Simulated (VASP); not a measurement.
# Cu27O in VASP: a series of runs

Runs on Cu27O. Level: PBE+D3(BJ). Tasks: single point.

Program: VASP 6.6.1. These are calculated values, not measurements. Logs are shortened: lines on timing, memory, paths and dates and some standing lists are left out, and cuts for length are marked.

### Step 1. The cell of the first run

The cell holds a slab with vacuum, 28 atoms: a = 7.658 Å, b = 7.658 Å, c = 20.668 Å, α = 90.00°, β = 90.00°, γ = 60.00°.

### Step 2. Single point, PBE+D3(BJ)

INCAR

```
PREC     = Accurate       # precision mode
ENCUT    = 520            # plane-wave cutoff, eV
EDIFF    = 1E-6           # SCF threshold, eV
ISMEAR   = 1              # smearing method
SIGMA    = 0.1            # smearing width, eV
LREAL    = Auto         
LASPH    = T              # aspherical terms in the spheres
NELM     = 100            # most SCF steps
ALGO     = Normal         # electronic algorithm
ISIF     = 2              # what is computed and relaxed
LWAVE    = F              # write WAVECAR
LCHARG   = T              # write CHGCAR
GGA      = PE             # functional
IVDW     = 12             # dispersion correction
LELF     = T              # ELF
LVHAR    = T            
NBANDS   = 172            # bands
LUSENCCL = F
```

KPOINTS

```
Automatic mesh
0
Gamma
  4 4 1
```

POSCAR

```
Cu27O
1.0
    7.6579660000      0.0000000000      0.0000000000
    3.8289830000      6.6319930000      0.0000000000
    0.0000000000      0.0000000000     20.6684690000
Cu O
27 1
Direct
    0.1111109772      0.1111109436      0.1209569998
    0.4444440059      0.1111109436      0.1209569998
    0.7777780792      0.1111109436      0.1209569998
    0.1111110661      0.4444439251      0.1209569998
    0.4444440947      0.4444439251      0.1209569998
    0.7777780375      0.4444439251      0.1209569998
    0.1111110190      0.7777779621      0.1209569998
    0.4444440476      0.7777779621      0.1209569998
    0.7777779903      0.7777779621      0.1209569998
   -0.1111110190      0.2222220379      0.2217979958
    0.2222220097      0.2222220379      0.2217979958
    0.5555559524      0.2222220379      0.2217979958
   -0.1111110661      0.5555560749      0.2217979958
    0.2222219625      0.5555560749      0.2217979958
    0.5555559053      0.5555560749      0.2217979958
   -0.1111109772      0.8888890564      0.2217979958
    0.2222219208      0.8888890564      0.2217979958
    0.5555559941      0.8888890564      0.2217979958
   -0.0022603823     -0.0022643269      0.3201910601
    0.3393710280     -0.0121042046      0.3242489804
    0.6711796453     -0.0022601049      0.3201909633
   -0.0120789646      0.3393672159      0.3242632050
    0.3393851457      0.3393619384      0.3242531413
    0.6664416659      0.3337892546      0.3192667052
   -0.0022632621      0.6711998942      0.3201896570
    0.3337891788      0.6664304380      0.3192579963
    0.6664543090      0.6664348108      0.3192699953
    0.2222529449      0.2222027375      0.3761991273
```

Potentials or basis: VASP PAW PBE potentials, release 64 (Cu, O).

On the command line:

```console
cat potpaw_PBE.64/Cu/POTCAR potpaw_PBE.64/O/POTCAR > POTCAR
mpirun -np 1 vasp_std > vasp.out
```

OUTCAR:

```text
PREC = Accurate
   ENCUT = 520
   EDIFF = 1E-6
   ISMEAR = 1
   LREAL = Auto
   LASPH = T
   NELM = 100
   ISIF = 2
   GGA = PE
   IVDW = 12
 IVDW          = 12

 ion  position               nearest neighbor table
   1  0.111  0.111  0.121-  17 2.55  10 2.55  11 2.55   3 2.55   7 2.55   6 2.55   8 2.55   4 2.55
                             2 2.55
   2  0.444  0.111  0.121-  18 2.55  11 2.55   4 2.55   8 2.55   5 2.55   1 2.55  12 2.55   9 2.55
                             3 2.55
   3  0.778  0.111  0.121-  16 2.55  10 2.55  12 2.55   1 2.55   7 2.55   6 2.55   9 2.55   5 2.55
                             2 2.55
   4  0.111  0.444  0.121-  11 2.55  13 2.55   2 2.55   1 2.55   5 2.55   6 2.55  14 2.55   9 2.55
                             7 2.55
   5  0.444  0.444  0.121-  12 2.55  14 2.55   2 2.55   4 2.55   3 2.55   7 2.55  15 2.55   6 2.55
                             8 2.55
   6  0.778  0.444  0.121-  10 2.55  15 2.55   1 2.55   3 2.55   4 2.55  13 2.55   5 2.55   9 2.55
                             8 2.55
   7  0.111  0.778  0.121-  14 2.55  17 2.55  16 2.55   1 2.55   3 2.55   8 2.55   9 2.55   5 2.55
                             4 2.55
   8  0.444  0.778  0.121-  15 2.55  17 2.55   2 2.55   1 2.55   7 2.55  18 2.55   9 2.55   6 2.55
                             5 2.55
   9  0.778  0.778  0.121-  13 2.55  18 2.55  16 2.55   3 2.55   7 2.55   2 2.55   4 2.55   8 2.55
[... 22 lines left out ...]
                            22 2.69  23 2.69
  21  0.671  0.998  0.320-  16 2.49  25 2.50  19 2.50  18 2.52  12 2.52  27 2.56  24 2.56  23 2.58
                            20 2.58
  22  0.988  0.339  0.324-  28 1.89  27 2.49  24 2.49  10 2.56  13 2.56  19 2.58  25 2.58  11 2.63
                            20 2.69  23 2.69
  23  0.339  0.339  0.324-  28 1.89  24 2.49  26 2.49  12 2.56  14 2.56  21 2.58  25 2.58  11 2.63
                            22 2.69  20 2.69
  24  0.666  0.334  0.319-  22 2.49  23 2.49  15 2.49  10 2.50  12 2.50  26 2.55  27 2.55  19 2.56
                            21 2.56
  25  0.998  0.671  0.320-  16 2.49  19 2.50  21 2.50  14 2.52  13 2.52  27 2.56  26 2.56  22 2.58
                            23 2.58
  26  0.334  0.666  0.319-  20 2.49  23 2.49  15 2.49  14 2.50  17 2.50  24 2.55  27 2.55  25 2.56
                            19 2.56
  27  0.666  0.666  0.319-  22 2.49  20 2.49  15 2.49  13 2.50  18 2.50  24 2.55  26 2.55  25 2.56
                            21 2.56
  28  0.222  0.222  0.376-  23 1.89  22 1.89  20 1.89

  LATTYP: Found a hexagonal cell.
 ALAT       =     7.6579659157
 C/A-ratio  =     2.6989502470

  Lattice vectors:

 A1 = (  -3.8289830000,  -6.6319930000,   0.0000000000)
 A2 = (   7.6579660000,   0.0000000000,   0.0000000000)
 A3 = (   0.0000000000,   0.0000000000,  20.6684690000)

Analysis of symmetry for initial positions (statically):
=====================================================================
 Subroutine PRICEL returns:
 Original cell was already a primitive cell.

 Routine SETGRP: Setting up the symmetry group for a
 hexagonal supercell.

 Subroutine GETGRP returns: Found  1 space group operations
 (whereof  1 operations were pure point group operations)
 out of a pool of 24 trial point group operations.

The static configuration has the point symmetry C_1 .

Analysis of symmetry for dynamics (positions and initial velocities):
=====================================================================
 Subroutine PRICEL returns:
 Original cell was already a primitive cell.

 Routine SETGRP: Setting up the symmetry group for a
 hexagonal supercell.

 Subroutine GETGRP returns: Found  1 space group operations
 (whereof  1 operations were pure point group operations)
 out of a pool of 24 trial point group operations.

The dynamic configuration has the point symmetry C_1 .

 Subroutine INISYM returns: Found  1 space group operations
 (whereof  1 operations are pure point group operations),
 and found     1 'primitive' translations

----------------------------------------------------------------------------------------

                                     Primitive cell

  volume of cell :    1049.7015

  direct lattice vectors                    reciprocal lattice vectors
     7.657966000  0.000000000  0.000000000     0.130582977 -0.075392118  0.000000000
     3.828983000  6.631993000  0.000000000     0.000000000  0.150784236  0.000000000
     0.000000000  0.000000000 20.668469000     0.000000000  0.000000000  0.048382877

  length of vectors
     7.657966000  7.657965916 20.668469000     0.150784235  0.150784236  0.048382877

  position of ions in fractional coordinates (direct lattice)
     0.111110977  0.111110944  0.120957000
     0.444444006  0.111110944  0.120957000
     0.777778079  0.111110944  0.120957000
     0.111111066  0.444443925  0.120957000
     0.444444095  0.444443925  0.120957000
     0.777778037  0.444443925  0.120957000
[... 20 lines left out ...]
     0.666454309  0.666434811  0.319269995
     0.222252945  0.222202737  0.376199127

  ion indices of the primitive-cell ions
   primitive index   ion index
                 1           1
                 2           2
                 3           3
                 4           4
                 5           5
                 6           6
[... 20 lines left out ...]
                27          27
                28          28

----------------------------------------------------------------------------------------

 KPOINTS: Automatic mesh

Automatic generation of k-mesh.
 Grid dimensions read from file:
 generate k-points for:    4    4    1

 Generating k-lattice:

  Cartesian coordinates                     Fractional coordinates (reciprocal lattice)
     0.032645744 -0.018848030  0.000000000     0.250000000  0.000000000  0.000000000
     0.000000000  0.037696059  0.000000000     0.000000000  0.250000000  0.000000000
     0.000000000  0.000000000  0.048382877     0.000000000  0.000000000  1.000000000

  Length of vectors
     0.037696059  0.037696059  0.048382877

  Shift w.r.t. Gamma in fractional coordinates (k-lattice)
     0.000000000  0.000000000  0.000000000

 Subroutine IBZKPT returns following result:
 ===========================================

 Found     10 irreducible k-points:

 Following reciprocal coordinates:
            Coordinates               Weight
  0.000000  0.000000  0.000000      1.000000
  0.250000  0.000000  0.000000      2.000000
  0.250000  0.250000  0.000000      2.000000
  0.000000  0.250000  0.000000      2.000000
  0.500000  0.000000  0.000000      1.000000
  0.500000  0.500000  0.000000      1.000000
  0.000000  0.500000  0.000000      1.000000
  0.500000  0.250000  0.000000      2.000000
  0.250000  0.500000  0.000000      2.000000
 -0.250000  0.250000  0.000000      2.000000
   k-points           NKPTS =     10   k-points in BZ     NKDIM =     10   number of bands    NBANDS=    172
   number of dos      NEDOS =    301   number of ions     NIONS =     28
   total plane-waves  NPLWV = 576000
   dimension x,y,z NGX =    60 NGY =   60 NGZ =  160
   dimension x,y,z NGXF=   120 NGYF=  120 NGZF=  320
   ions per type =              27   1
   NGX,Y,Z   is equivalent  to a cutoff of  13.03, 13.03, 12.87 a.u.
   NGXF,Y,Z  is equivalent  to a cutoff of  26.05, 26.05, 25.74 a.u.
 SYSTEM =  unknown system
   PREC   = accura    normal or accurate (medium, high low for compatibility)
   ISTART =      0    job   : 0-new  1-cont  2-samecut
   ICHARG =      2    charge: 1-file 2-atom 10-const
   ISPIN  =      1    spin polarized calculation?
   LNONCOLLINEAR =      F non collinear calculations
   LSORBIT =      F    spin-orbit coupling
   LASPH  =      T    aspherical Exc in radial PAW
   ENCUT  =  520.0 eV  38.22 Ry    6.18 a.u.  14.24 14.24 38.43*2*pi/ulx,y,z
   NELM   =    100;   NELMIN=  2; NELMDL= -5     # of ELM steps
   EDIFF  = 0.1E-05   stopping-criterion for ELM
   LREAL  =      T    real-space projection
   EDIFFG = 0.1E-04   stopping-criterion for IOM
   NSW    =      0    number of steps for IOM
   IBRION =     -1    ionic relax: 0-MD 1-quasi-New 2-CG
   NFREE  =      0    steps in history (QN), initial steepest desc. (CG)
   ISIF   =      2    stress and relaxation
   ISYM   =      2    0-nonsym 1-usesym 2-fastsym
   POTIM  = 0.5000    time-step for ionic-motion
   TEBEG  =    0.0;   TEEND  =   0.0 temperature during run
   PSTRESS=    0.0 pullay stress
   NELECT =     303.0000    total number of electrons
   NUPDOWN=      -1.0000    fix difference up-down
   EMIN   =  10.00;   EMAX   =-10.00  energy-range for DOS
   EFERMI =   0.00;   METHOD = LEGACY
   ISMEAR =     1;   SIGMA  =   0.10  broadening in eV -4-tet -1-fermi 0-gaus
   EFERMI_NEDOS =   21; number of points for ismear=-14 and -15
   IALGO  =     38    algorithm
   IMIX   =      4    mixing-type and parameters
     AMIX     =   0.40;   BMIX     =  1.00
     AMIX_MAG =   1.60;   BMIX_MAG =  1.00
  volume/ion in A,a.u.               =      37.49       252.99
  Fermi-wavevector in a.u.,A,eV,Ry     =   1.081933  2.044557 15.926700  1.170579
  Thomas-Fermi vector in A             =   2.217962
   LORBIT       =      0    0 simple, 1 ext, 2 COOP (PROOUT), +10 PAW based schemes
   GGA     = PE    functional components
   LHFCALC =     F    Hartree Fock is set to
   AEXX    =    0.0000 exact exchange contribution
   IVDW    =    12    specifies the selected vdW correction
   LEPSILON=     F    determine dielectric tensor
   LRPA    =     F    only Hartree local field effects (RPA)
 non-spin polarized calculation
 Methfessel and Paxton  Order N= 1 SIGMA  =   0.10
  energy-cutoff  :      520.00
  volume of cell :     1049.70
 maximum number of plane-waves:     28286
 NGX is ok and might be reduce to    60

 number of electron     302.9999936 magnetization

 Free energy of the ion-electron system (eV)
  ---------------------------------------------------
  ext. energy  EPLUGINS =         0.00000000
  ---------------------------------------------------
  free energy    TOTEN  =       -98.65991986 eV

  energy without entropy =      -98.64731377  energy(sigma->0) =      -98.65571783

 E-fermi :  -1.0926     XC(G=0):  -4.7735

 val. band max:       -1.1048222337   @ k =   0.5000   0.5000   0.0000
 cond. band min:      -1.0797115708   @ k =  -0.2500   0.2500   0.0000
 fundamental gap:      0.0251106629
 Fermi energy:        -1.0926195532

 k-point     1 :       0.0000    0.0000    0.0000
  band No.  band energies     occupation
      1     -19.2625      2.00000
      2      -9.7199      2.00000
      3      -7.6643      2.00000
      4      -6.9404      2.00000
      5      -6.9403      2.00000
      6      -6.8467      2.00000
[... 1649 lines left out ...]
    162       1.1870      0.00000
    163       1.2295      0.00000
 [bands above 163 left out]

------------------------ aborting loop because EDIFF is reached ----------------------------------------

 Edisp (eV)  -10.52902

 E8    (eV) :    -4.7216

  FORCE on cell =-STRESS in cart. coord.  units (eV):
  Direction    XX          YY          ZZ          XY          YZ          ZX
  --------------------------------------------------------------------------------------
  -------------------------------------------------------------------------------------
  Total     -13.25670   -13.25824    -1.64404     0.00071     0.00012    -0.00086
  in kB     -20.23393   -20.23628    -2.50933     0.00108     0.00018    -0.00131
  external pressure =      -14.33 kB  Pullay stress =        0.00 kB

 VOLUME and BASIS-vectors are now :
 -----------------------------------------------------------------------------
  energy-cutoff  :      520.00
  volume of cell :     1049.70
      direct lattice vectors                 reciprocal lattice vectors
     7.657966000  0.000000000  0.000000000     0.130582977 -0.075392118  0.000000000
     3.828983000  6.631993000  0.000000000     0.000000000  0.150784236  0.000000000
     0.000000000  0.000000000 20.668469000     0.000000000  0.000000000  0.048382877

 POSITION                                       TOTAL-FORCE (eV/Angst)
 -----------------------------------------------------------------------------------
      1.27633      0.73689      2.50000        -0.076412     -0.044123      0.101303
      3.82898      0.73689      2.50000         0.076475     -0.044141      0.101277
      6.38164      0.73689      2.50000        -0.000008      0.032959      0.092783
      2.55265      2.94755      2.50000         0.000014      0.088266      0.101305
      5.10531      2.94755      2.50000        -0.046382     -0.026787      0.098442
      7.65797      2.94755      2.50000         0.046418     -0.026757      0.098468
[... 20 lines left out ...]
      7.65545      4.41979      6.59882         0.003025      0.001871      0.025016
      2.55282      1.47365      7.77546        -0.000705     -0.000335      0.132295
 -----------------------------------------------------------------------------------
    total drift:                               -0.000157      0.000152     -0.022805

  FREE ENERGIE OF THE ION-ELECTRON SYSTEM (eV)
  ---------------------------------------------------
  free  energy   TOTEN  =      -109.1889397562 eV

  energy  without entropy=     -109.1763336671  energy(sigma->0) =     -109.18473773
```

Wall time 13 min (1 × NVIDIA H100 80GB with 1 thread of AMD EPYC 7R13 (Zen 3), shared host); peak memory 2.5 GiB.

What came out:

| Item | Value |
| --- | --- |
| Free energy | -109.1889 eV |
| Largest force | 0.226 eV/Å |
| Band gap on the k mesh | zero (an odd number of electrons rules out a gap without spin polarisation) |
| Dispersion energy per atom | -0.376 eV |

Forces on the atoms (eV/Å):
```
Cu  -0.076 -0.044  0.101
Cu   0.076 -0.044  0.101
Cu   0.000  0.033  0.093
Cu   0.000  0.088  0.101
Cu  -0.046 -0.027  0.098
Cu   0.046 -0.027  0.098
Cu   0.029 -0.017  0.093
Cu   0.000  0.054  0.098
Cu  -0.029 -0.016  0.093
Cu   0.140  0.054 -0.096
Cu   0.000  0.000 -0.060
Cu  -0.139  0.054 -0.096
Cu   0.023 -0.148 -0.096
Cu  -0.023 -0.148 -0.096
Cu   0.000  0.000 -0.226
Cu   0.000  0.000 -0.193
Cu   0.117  0.094 -0.097
Cu  -0.117  0.093 -0.096
Cu   0.007  0.004  0.023
Cu   0.000 -0.060 -0.032
Cu  -0.007  0.004  0.023
Cu  -0.052  0.030 -0.034
Cu   0.053  0.031 -0.033
Cu   0.000 -0.004  0.025
Cu   0.000 -0.009  0.023
Cu  -0.003  0.002  0.026
Cu   0.003  0.002  0.025
O   -0.001  0.000  0.132
```

Levels at points of the mesh, in eV from the Fermi level:
| k point | band 147 | band 148 | band 149 | band 150 | band 151 | band 152 | band 153 | band 154 |
| --- | --- | --- | --- | --- | --- | --- | --- | --- |
| (0.00, 0.00, 0.00) | -1.37 | -1.31 | -1.20 | -1.20 | -1.13 | -0.45 | -0.45 | 0.14 |
| (0.50, 0.00, 0.00) | -0.67 | -0.30 | -0.21 | -0.01 | 0.03 | 0.08 | 0.18 | 0.33 |
| (0.50, 0.50, 0.00) | -0.67 | -0.30 | -0.21 | -0.01 | 0.03 | 0.08 | 0.18 | 0.33 |
| (0.00, 0.50, 0.00) | -0.67 | -0.30 | -0.21 | -0.01 | 0.03 | 0.08 | 0.18 | 0.33 |

Caveat: there is no dipole correction, which matters where the two faces differ. With open d or f shells a metallic result of PBE can be an artefact of self-interaction; +U or a hybrid may open a gap.

(Part 1 of 3 ends here.)

The gap in the log of VASP goes by the Fermi energy; the results here count the filled bands.